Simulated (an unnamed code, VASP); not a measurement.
One calculation of Co, two programs

INCAR

```
SYSTEM = Co
  PREC = Accurate
  ENCUT = 600
  EDIFF = 1E-7
  ISMEAR = -1
  SIGMA = 0.05
  LREAL = .False.
  LASPH = .True.
  NELM = 150
  ALGO = Fast
  ISIF = 3
  LWAVE = .False.
  LCHARG = .False.
  ISPIN = 2
  MAGMOM = 2 2
  LORBIT = 11
  LMAXMIX = 4
  GGA = RP
  IVDW = 12
  IBRION = 2
  NSW = 60
  EDIFFG = -0.01
```

The input KPOINTS:

```
Automatic mesh
0
Gamma
  12 12 7
  0 0 0
```

The input POSCAR:

```
Co
1.0
    2.4873648738      0.0000000000      0.0000000000
   -1.2436824369      2.1541211692      0.0000000000
    0.0000000000      0.0000000000      4.0632895034
Co
2
Direct
    0.3333333333      0.6666666667      0.7401390000
    0.6666666667      0.3333333333      0.2598610000
```

The input input.yaml:

```yaml
crystal:
  lattice:
    - [2.4873648738, 0.0, 0.0]
    - [-1.2436824369, 2.1541211692, 0.0]
    - [0.0, 0.0, 4.0632895034]
  atoms:
    - { symbol: Co, position: [0.3333333333, 0.6666666667, 0.740139], spin: 2.0 }
    - { symbol: Co, position: [0.6666666667, 0.3333333333, 0.259861], spin: 2.0 }
hamiltonian:
  xc: rpbe
  pseudopotentials: { kind: paw }
  dispersion: d3bj
magnetization:
  spin_polarized: true
kpoints:
  mp_grid: { grid: [12, 12, 7] }
scf:
  occupations: { method: fermi_dirac, width: 0.05 }
output:
  forces: true
  stress: true
  eigenvalues: true
relax:
  f_tol: 0.01
  max_steps: 40
  cell: { stress_tol: 0.05 }
```

Alike in both runs: task relaxation of cell and atoms; functional RPBE; dispersion D3(BJ); k mesh 12 × 12 × 7; occupations fermi-dirac, width 0.05 eV; collinear spin.

```csv
,VASP,unnamed code
version,VASP 6.6.1,unnamed code
potentials or method,"VASP PAW PBE potentials, release 64 (Co)",unnamed-code PAW
plane-wave cutoff (eV),600,420
valence electrons in the cell,18,34
```

|  | VASP | unnamed code | unnamed code less VASP |
| --- | --- | --- | --- |
| gap on the k mesh at the Fermi level, each at its own relaxed structure (eV) | none | none | - |
| net moment per atom (μB) | 1.50 | 1.51 | +0.007 |
| size of the moment on the site where the two differ most (μB) | 1.50 | 1.58 | +0.078 |
| relaxed volume (Å³/atom) | 9.67 | 9.72 | +0.048 |
| relaxed length of the cell vector where the two differ most in proportion (Å) | 3.878 | 3.885 | +0.0066 |

VASP's potentials were made for PBE, not for RPBE. Site moments also hang on the region over which each program counts them. A gap of «none» marks a metal or a gap that the smearing closes. VASP's potentials hold 18 valence electrons a cell and the unnamed code's 34, so a difference there can come from the potentials and not from the codes.

Noted on the unnamed code's run: the plane-wave basis is chosen anew once the cell has moved, so the energies of steps on either side of that aren't comparable.

How long it took:

- unnamed code: 62 s of wall time on 2 threads of an Intel Xeon at 2.5 GHz (Skylake/Cascade Lake), started by `dft run input.yaml --threads 2 --pin off --max-ram 5632MiB --backend cpu --events-out ev --progress --plain --runs-dir out`.

Each time is that of a single run on a shared host, so it is rough. The unnamed code's time covers its whole relaxation, of 8 steps. The unnamed code was a development build.
